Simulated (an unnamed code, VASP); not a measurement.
# Rh in VASP and in the unnamed code

```
CELL_PARAMETERS angstrom
2.73098 0.00000 0.00000
-1.36549 2.36510 0.00000
0.00000 0.00000 4.29563
ATOMIC_POSITIONS crystal
Rh 0.66667 0.33333 0.75000
Rh 0.33333 0.66667 0.25000
```

Change from the starting cell: strain +0.000 along x and y, -0.030 along z, atoms carried along.

Alike in both runs: task single point; functional r2SCAN; k mesh 18 × 18 × 12; occupations gaussian, width 0.15 eV; no spin polarisation.

```csv
,VASP,unnamed code
version,VASP 6.6.1,unnamed code
potentials or method,"VASP PAW PBE potentials, release 64 (Rh_pv)","scalar-relativistic, plane waves, PAW"
plane-wave cutoff (eV),520,500
valence electrons in the cell,30,34
```

```csv
,VASP,unnamed code,unnamed code less VASP
gap on the k mesh at the Fermi level (eV),none,none,-
pressure (GPa),-0.6,-1.8,-1.17
"traceless stress, the component that is largest in VASP (GPa)",4.27,4.15,-0.128
```

VASP's potentials were made for PBE, not for r2SCAN. A gap of «none» marks a metal or a gap that the smearing closes. VASP's potentials hold 30 valence electrons a cell and the unnamed code's 34, so a difference there can come from the potentials and not from the codes.

How long it took:

- unnamed code: 13 s of wall time on 1 thread of an Intel Xeon Platinum 8488C (Sapphire Rapids), started by `dft run input.yaml --threads 1 --pin off --max-ram 2560MiB --backend cpu --events-out ev --progress --plain --runs-dir out`.

Each time is that of a single run on a shared host, so it is rough. A time includes anything else that the run computed. The unnamed code was a development build.
